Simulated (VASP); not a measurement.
MgO2, 3 atoms in the cell. It takes space group R-3m (No. 166, trigonal). The conventional cell has a = 3.113 Å, b = 3.113 Å, c = 10.325 Å, α = 90.00°, β = 90.00°, γ = 120.00°. Mg (site symmetry -3m) has 6 O at 2.05 Å within 2.7 Å. Within 2.1 Å of O (site symmetry 3m) lie 1 O at 1.47 Å and 3 Mg at 2.05 Å.  This cell differs from its parent crystal: strain -0.030 along x and y, -0.015 along z.

| Property | Result |
| --- | --- |
| Program | VASP 6.6.1 |
| Task | single point |
| Functional | PBEsol |
| Potentials or basis | VASP PAW PBE potentials, release 64 (Mg_sv, O) |
| Cutoff | 840 eV |
| k mesh | 12 × 12 × 12 |
| Occupations | gaussian, width 0.05 eV |
| Spin | no spin polarisation |
| Dipole correction | no |
| Further INCAR settings | ALGO = Normal; EDIFF = 1e-06; NBANDS = 18 |

Potentials or basis: VASP PAW PBE potentials, release 64 (Mg_sv, O).

Launch:

```console
$ cat potpaw_PBE.64/Mg_sv/POTCAR potpaw_PBE.64/O/POTCAR > POTCAR
$ mpirun -np 1 vasp_std > vasp.out
```

Hardware: 1 thread of Intel(R) Xeon(R) Platinum 8259CL CPU @ 2.50GHz (Skylake/Cascade Lake), with other jobs on the host.

Question: How long does it take, and how much memory?

Answer: Wall time 4.4 min on 1 thread of Intel(R) Xeon(R) Platinum 8259CL CPU @ 2.50GHz (Skylake/Cascade Lake), with other jobs on the host, peak memory 0.35 GiB. Counts: scf iterations 13, k points 189.
